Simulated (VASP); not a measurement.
# Hf2TaN2 (I4/mmm) in VASP: further runs

The runs below take Hf2TaN2 through single point, with PBE.

Everything below comes from runs of VASP 6.6.1. Logs are shortened: lines on timing, memory, paths and dates and some standing lists are left out, and cuts for length are marked.

**1. The cell of the first run**

The structure is tetragonal, space group I4/mmm (No. 139). Conventional cell: a = 4.009 Å, b = 4.009 Å, c = 9.967 Å, α = 90.00°, β = 90.00°, γ = 90.00°. Hf (site symmetry -4m2) has 4 N at 2.40 Å and 4 Hf at 2.83 Å and 4 Ta at 3.20 Å within 3.2 Å. Ta (site symmetry 4/mmm) has 10 N at 3.07 to 3.81 Å and 8 Hf at 3.20 Å and 4 Ta at 4.01 Å within 4.1 Å. N (site symmetry 4mm) has 1 N at 2.34 Å and 4 Hf at 2.40 Å and 4 Ta at 3.07 Å within 3.1 Å.

The cell was generated, and may not be a known phase.

**2. Single point, PBE, collinear spin**

INCAR reads:

```
SYSTEM = Hf2TaN2
ALGO     = Normal         ! electronic algorithm
EDIFF    = 1E-6           ! SCF threshold, eV
ENCUT    = 600            ! plane-wave cutoff, eV
GGA      = PE             ! functional
GGA_COMPAT= .FALSE.      
ISIF     = 2              ! what is computed and relaxed
ISMEAR   = 0              ! smearing method
ISPIN    = 2              ! spin polarisation
LASPH    = .TRUE.         ! aspherical terms in the spheres
LCHARG   = .FALSE.        ! write CHGCAR
LMAXMIX  = 4              ! l up to which the mixer works
LORBIT   = 11             ! projections on sites
LREAL    = .FALSE.        ! projectors in reciprocal space
LWAVE    = .FALSE.        ! write WAVECAR
MAGMOM   = 0 0 1 0 0      ! initial moments
NBANDS   = 32             ! bands
NELM     = 200            ! most SCF steps
PREC     = Accurate       ! precision mode
SIGMA    = 0.1            ! smearing width, eV
```

KPOINTS reads:

```
k-points
0
G
  6 6 6
  0 0 0
```

POSCAR reads:

```
Hf2TaN2
1.0
   -2.0043322800      2.0043322800      4.9832500900
    2.0043322800     -2.0043322800      4.9832500900
    2.0043322800      2.0043322800     -4.9832500900
Hf Ta N
2 1 2
Direct
    0.2500000000      0.7500000000      0.5000000000
    0.7500000000      0.2500000000      0.5000000000
    0.0000000000      0.0000000000      0.0000000000
    0.3825937200      0.3825937200      0.0000000000
    0.6174062800      0.6174062800      0.0000000000
```

Potentials or basis: VASP PAW PBE potentials, release 64 (Hf_pv, Ta_pv, N).

Launch:

```bash
$ cat potpaw_PBE.64/Hf_pv/POTCAR potpaw_PBE.64/Ta_pv/POTCAR potpaw_PBE.64/N/POTCAR > POTCAR
$ mpirun -np 1 vasp_std > vasp.out
```

OUTCAR:

```text
SYSTEM = Hf2TaN2
   EDIFF = 1E-6
   ENCUT = 600
   GGA = PE
   ISIF = 2
   ISMEAR = 0
   ISPIN = 2
   LASPH = .TRUE.
   LORBIT = 11
   LREAL = .FALSE.
   NELM = 200
   PREC = Accurate

 ion  position               nearest neighbor table
   1  0.250  0.750  0.500-   4 2.40   5 2.40   4 2.40   5 2.40   2 2.83   2 2.83   2 2.83   2 2.83
                             3 3.20   3 3.20   3 3.20   3 3.20
   2  0.750  0.250  0.500-   4 2.40   5 2.40   4 2.40   5 2.40   1 2.83   1 2.83   1 2.83   1 2.83
                             3 3.20   3 3.20   3 3.20   3 3.20
   3  0.000  0.000  0.000-   2 3.20   1 3.20   1 3.20   2 3.20   1 3.20   2 3.20   2 3.20   1 3.20

   4  0.383  0.383  0.000-   1 2.40   2 2.40   1 2.40   2 2.40
   5  0.617  0.617  0.000-   1 2.40   2 2.40   1 2.40   2 2.40

  LATTYP: Found a body centered tetragonal cell.
 ALAT       =     4.0086645600
 C/A-ratio  =     2.4862395022

  Lattice vectors:

 A1 = (  -2.0043322800,   2.0043322800,   4.9832500900)
 A2 = (   2.0043322800,  -2.0043322800,   4.9832500900)
 A3 = (   2.0043322800,   2.0043322800,  -4.9832500900)

Analysis of symmetry for initial positions (statically):
=====================================================================
 Subroutine PRICEL returns:
 Original cell was already a primitive cell.

 Routine SETGRP: Setting up the symmetry group for a
 body centered tetragonal supercell.

 Subroutine GETGRP returns: Found 16 space group operations
 (whereof 16 operations were pure point group operations)
 out of a pool of 16 trial point group operations.

The static configuration has the point symmetry D_4h.

Analysis of symmetry for dynamics (positions and initial velocities):
=====================================================================
 Subroutine PRICEL returns:
 Original cell was already a primitive cell.

 Routine SETGRP: Setting up the symmetry group for a
 body centered tetragonal supercell.

 Subroutine GETGRP returns: Found 16 space group operations
 (whereof 16 operations were pure point group operations)
 out of a pool of 16 trial point group operations.

The dynamic configuration has the point symmetry D_4h.

Analysis of structural, dynamic, and magnetic symmetry:
=====================================================================
 Subroutine PRICEL returns:
 Original cell was already a primitive cell.

 Routine SETGRP: Setting up the symmetry group for a
 body centered tetragonal supercell.

 Subroutine GETGRP returns: Found 16 space group operations
 (whereof 16 operations were pure point group operations)
 out of a pool of 16 trial point group operations.

The overall configuration has the point symmetry D_4h.

 Subroutine INISYM returns: Found 16 space group operations
 (whereof 16 operations are pure point group operations),
 and found     1 'primitive' translations

----------------------------------------------------------------------------------------

                                     Primitive cell

  volume of cell :      80.0778

  direct lattice vectors                    reciprocal lattice vectors
    -2.004332280  2.004332280  4.983250090     0.000000000  0.249459636  0.100336124
     2.004332280 -2.004332280  4.983250090     0.249459636  0.000000000  0.100336124
     2.004332280  2.004332280 -4.983250090     0.249459636  0.249459636  0.000000000

  length of vectors
     5.733016417  5.733016417  5.733016417     0.268881847  0.268881847  0.352789200

  position of ions in fractional coordinates (direct lattice)
     0.250000000  0.750000000  0.500000000
     0.750000000  0.250000000  0.500000000
     0.000000000  0.000000000  0.000000000
     0.382593720  0.382593720  0.000000000
     0.617406280  0.617406280  0.000000000

  ion indices of the primitive-cell ions
   primitive index   ion index
                 1           1
                 2           2
                 3           3
                 4           4
                 5           5

----------------------------------------------------------------------------------------

 KPOINTS: k-points

Automatic generation of k-mesh.
 Grid dimensions read from file:
 generate k-points for:    6    6    6

 Generating k-lattice:

  Cartesian coordinates                     Fractional coordinates (reciprocal lattice)
     0.000000000  0.041576606  0.016722687     0.166666667  0.000000000 -0.000000000
     0.041576606  0.000000000  0.016722687     0.000000000  0.166666667 -0.000000000
     0.041576606  0.041576606  0.000000000     0.000000000  0.000000000  0.166666667

  Length of vectors
     0.044813641  0.044813641  0.058798200

  Shift w.r.t. Gamma in fractional coordinates (k-lattice)
     0.000000000  0.000000000  0.000000000

 Subroutine IBZKPT returns following result:
 ===========================================

 Found     30 irreducible k-points:

 Following reciprocal coordinates:
            Coordinates               Weight
  0.000000  0.000000  0.000000      1.000000
  0.166667  0.000000  0.000000      8.000000
  0.333333 -0.000000  0.000000      8.000000
  0.500000  0.000000  0.000000      4.000000
  0.166667  0.166667  0.000000      8.000000
  0.333333  0.166667  0.000000     16.000000
[... 16 lines left out ...]
 -0.333333 -0.333333  0.166667      8.000000
 -0.166667 -0.333333  0.166667      8.000000
 [... further k-points ...]
   k-points           NKPTS =     30   k-points in BZ     NKDIM =     30   number of bands    NBANDS=     32
   number of dos      NEDOS =    301   number of ions     NIONS =      5
   total plane-waves  NPLWV = 110592
   dimension x,y,z NGX =    48 NGY =   48 NGZ =   48
   dimension x,y,z NGXF=    96 NGYF=   96 NGZF=   96
   ions per type =               2   1   2
   NGX,Y,Z   is equivalent  to a cutoff of  13.92, 13.92, 13.92 a.u.
   NGXF,Y,Z  is equivalent  to a cutoff of  27.84, 27.84, 27.84 a.u.
 SYSTEM =  Hf2TaN2
   PREC   = accura    normal or accurate (medium, high low for compatibility)
   ISTART =      0    job   : 0-new  1-cont  2-samecut
   ICHARG =      2    charge: 1-file 2-atom 10-const
   ISPIN  =      2    spin polarized calculation?
   LNONCOLLINEAR =      F non collinear calculations
   LSORBIT =      F    spin-orbit coupling
   LASPH  =      T    aspherical Exc in radial PAW
   ENCUT  =  600.0 eV  44.10 Ry    6.64 a.u.  11.45 11.45 11.45*2*pi/ulx,y,z
   NELM   =    200;   NELMIN=  2; NELMDL= -5     # of ELM steps
   EDIFF  = 0.1E-05   stopping-criterion for ELM
   LREAL  =      F    real-space projection
   EDIFFG = 0.1E-04   stopping-criterion for IOM
   NSW    =      0    number of steps for IOM
   IBRION =     -1    ionic relax: 0-MD 1-quasi-New 2-CG
   NFREE  =      0    steps in history (QN), initial steepest desc. (CG)
   ISIF   =      2    stress and relaxation
   ISYM   =      2    0-nonsym 1-usesym 2-fastsym
   POTIM  = 0.5000    time-step for ionic-motion
   TEBEG  =    0.0;   TEEND  =   0.0 temperature during run
   PSTRESS=    0.0 pullay stress
   NELECT =      41.0000    total number of electrons
   NUPDOWN=      -1.0000    fix difference up-down
   EMIN   =  10.00;   EMAX   =-10.00  energy-range for DOS
   EFERMI =   0.00;   METHOD = LEGACY
   ISMEAR =     0;   SIGMA  =   0.10  broadening in eV -4-tet -1-fermi 0-gaus
   EFERMI_NEDOS =   21; number of points for ismear=-14 and -15
   IALGO  =     38    algorithm
   IMIX   =      4    mixing-type and parameters
     AMIX     =   0.40;   BMIX     =  1.00
     AMIX_MAG =   1.60;   BMIX_MAG =  1.00
  volume/ion in A,a.u.               =      16.02       108.08
  Fermi-wavevector in a.u.,A,eV,Ry     =   1.309681  2.474938 23.337575  1.715263
  Thomas-Fermi vector in A             =   2.440263
   LORBIT       =     11    0 simple, 1 ext, 2 COOP (PROOUT), +10 PAW based schemes
   GGA     = PE    functional components
   LHFCALC =     F    Hartree Fock is set to
   AEXX    =    0.0000 exact exchange contribution
   IVDW    =     0    specifies the selected vdW correction
   LEPSILON=     F    determine dielectric tensor
   LRPA    =     F    only Hartree local field effects (RPA)
 spin polarized calculation
 Gauss-broadening in eV      SIGMA  =   0.10
  energy-cutoff  :      600.00
  volume of cell :       80.08
 maximum number of plane-waves:      2698
 NGX is ok and might be reduce to    48

 number of electron      41.0000001 magnetization       0.3028556

 number of electron      41.0000001 magnetization      -0.0007918

 Free energy of the ion-electron system (eV)
  ---------------------------------------------------
  ext. energy  EPLUGINS =         0.00000000
  ---------------------------------------------------
  free energy    TOTEN  =       -45.43961426 eV

  energy without entropy =      -45.41741916  energy(sigma->0) =      -45.42851671

 E-fermi :   5.1301     XC(G=0): -11.5512

 val. band max:        5.1250637761   @ k =   0.5000   0.1667   0.0000
 cond. band min:       5.1313790217   @ k =   0.3333   0.1667   0.0000
 fundamental gap:      0.0063152456
 Fermi energy:         5.1301186639

 spin component 1

 k-point     1 :       0.0000    0.0000    0.0000
  band No.  band energies     occupation
      1     -30.3463      1.00000
      2     -30.3463      1.00000
      3     -30.1304      1.00000
      4     -25.8848      1.00000
      5     -25.8848      1.00000
      6     -25.5079      1.00000
[... 24 lines left out ...]
     31      11.6318      0.00000
     32      11.7487      0.00000

 k-point     2 :       0.1667    0.0000    0.0000
  band No.  band energies     occupation
      1     -30.3517      1.00000
      2     -30.3461      1.00000
      3     -30.1287      1.00000
      4     -25.8342      1.00000
      5     -25.8212      1.00000
      6     -25.4887      1.00000
[... 762 lines left out ...]
 k-point    24 :      -0.1667   -0.3333    0.1667
  band No.  band energies     occupation
      1     -30.3521      1.00000
      2     -30.3464      1.00000
      3     -30.1248      1.00000
      4     -25.8335      1.00000
      5     -25.8200      1.00000
      6     -25.4978      1.00000
[... 24 lines left out ...]
     31      10.8156      0.00000
     32      11.3038      0.00000

 [... further k-points ...]

 spin component 2

 k-point     1 :       0.0000    0.0000    0.0000
  band No.  band energies     occupation
      1     -30.3467      1.00000
      2     -30.3467      1.00000
      3     -30.1308      1.00000
      4     -25.8848      1.00000
      5     -25.8848      1.00000
      6     -25.5079      1.00000
[... 24 lines left out ...]
     31      11.6303      0.00000
     32      11.7486      0.00000

 k-point     2 :       0.1667    0.0000    0.0000
  band No.  band energies     occupation
      1     -30.3521      1.00000
      2     -30.3464      1.00000
      3     -30.1291      1.00000
      4     -25.8342      1.00000
      5     -25.8212      1.00000
      6     -25.4888      1.00000
[... 762 lines left out ...]
 k-point    24 :      -0.1667   -0.3333    0.1667
  band No.  band energies     occupation
      1     -30.3525      1.00000
      2     -30.3468      1.00000
      3     -30.1252      1.00000
      4     -25.8335      1.00000
      5     -25.8200      1.00000
      6     -25.4978      1.00000
[... 24 lines left out ...]
     31      10.8155      0.00000
     32      11.3036      0.00000

 [... further k-points ...]

------------------------ aborting loop because EDIFF is reached ----------------------------------------

  FORCE on cell =-STRESS in cart. coord.  units (eV):
  Direction    XX          YY          ZZ          XY          YZ          ZX
  --------------------------------------------------------------------------------------
  -------------------------------------------------------------------------------------
  Total       -7.2173328     -7.2173328     -5.8642599      0.0000000      0.0000000     -0.0000000
  in kB     -144.4026619   -144.4026619   -117.3307038      0.0000000      0.0000000     -0.0000000
  external PRESSURE =    -135.3786759 kB  Pullay stress =       0.0000000 kB

 VOLUME and BASIS-vectors are now :
 -----------------------------------------------------------------------------
  energy-cutoff  :      600.00
  volume of cell :       80.08
      direct lattice vectors                 reciprocal lattice vectors
    -2.004332280  2.004332280  4.983250090     0.000000000  0.249459636  0.100336124
     2.004332280 -2.004332280  4.983250090     0.249459636  0.000000000  0.100336124
     2.004332280  2.004332280 -4.983250090     0.249459636  0.249459636  0.000000000

 POSITION                                       TOTAL-FORCE (eV/Angst)
 -----------------------------------------------------------------------------------
      2.00433      0.00000      2.49163         0.000000      0.000000      0.000000
      0.00000      2.00433      2.49163         0.000000      0.000000      0.000000
      0.00000      0.00000      0.00000         0.000000      0.000000      0.000000
      0.00000      0.00000      3.81312         0.000000      0.000000     -2.987596
      0.00000      0.00000      6.15338        -0.000000     -0.000000      2.987596
 -----------------------------------------------------------------------------------
    total drift:                                0.000000     -0.000000      0.000000

  FREE ENERGIE OF THE ION-ELECTRON SYSTEM (eV)
  ---------------------------------------------------
  free  energy   TOTEN  =       -45.4396142575 eV

  energy  without entropy=      -45.4174191600  energy(sigma->0) =      -45.42851671

 total charge

# of ion       s       p       d       tot
------------------------------------------
    1        0.335   6.450   1.730   8.515
    2        0.335   6.450   1.730   8.515
    3        0.328   6.029   2.168   8.525
    4        1.295   2.184   0.000   3.479
    5        1.295   2.184   0.000   3.479
--------------------------------------------------
tot          3.588  23.297   5.628  32.513

 magnetization (x)

# of ion       s       p       d       tot
------------------------------------------
    1       -0.000  -0.000   0.000  -0.000
    2       -0.000  -0.000   0.000  -0.000
    3       -0.000  -0.000  -0.000  -0.000
    4       -0.000  -0.000   0.000  -0.000
    5       -0.000  -0.000   0.000  -0.000
--------------------------------------------------
tot         -0.000  -0.000  -0.000  -0.000
```

Wall time 5.9 min (1 thread of Oxide Virtual Turin-like, shared host); peak memory 0.46 GiB.

What came out:

```yaml
Free_energy: -45.4396 eV
Pressure: -13.5 GPa
Largest_force: 2.988 eV/Å
Net_moment: 0.00 μB per cell
Valence_electrons_inside_the_program's_atomic_spheres: Hf 8.52; Ta 8.53; N 3.48
```

Forces in eV/Å, atoms in the order of the input:
```
Hf   0.000  0.000  0.000
Hf   0.000  0.000  0.000
Ta   0.000  0.000  0.000
N    0.000  0.000 -2.988
N    0.000  0.000  2.988
```

Levels at points of the mesh, in eV from the Fermi level:
Spin up:
```
           k point  band 17  band 18  band 19  band 20  band 21  band 22  band 23  band 24  band 25  band 26
(0.00, 0.00, 0.00)    -2.71    -2.71    -1.85    -1.15     0.32     0.32     0.57     1.34     1.95     2.12
(0.50, 0.00, 0.00)    -2.91    -0.87    -0.84    -0.34    -0.08     0.21     1.07     1.39     1.63     1.78
(0.50, 0.50, 0.00)    -3.17    -1.02    -0.55    -0.52    -0.24     0.11     1.11     1.25     1.55     1.66
(0.50, 0.50, 0.50)    -3.21    -2.04    -1.67    -1.52    -0.28     0.15     0.94     1.01     1.01     3.02
```
Spin down:
| k point | band 18 | band 19 | band 20 | band 21 | band 22 | band 23 | band 24 | band 25 |
| --- | --- | --- | --- | --- | --- | --- | --- | --- |
| (0.00, 0.00, 0.00) | -2.71 | -1.85 | -1.15 | 0.32 | 0.32 | 0.57 | 1.34 | 1.95 |
| (0.50, 0.00, 0.00) | -0.87 | -0.84 | -0.34 | -0.08 | 0.21 | 1.07 | 1.39 | 1.63 |
| (0.50, 0.50, 0.00) | -1.02 | -0.55 | -0.52 | -0.24 | 0.11 | 1.11 | 1.25 | 1.55 |
| (0.50, 0.50, 0.50) | -2.04 | -1.67 | -1.52 | -0.29 | 0.15 | 0.94 | 1.01 | 1.01 |

Caveat: the cell stands under tension; spin-orbit coupling is left out, which moves the levels of the heavy elements; forces of over 1 eV/Å act on the atoms, so gaps and moduli don't describe the material at rest.

(Continued in part 2 of 2.)
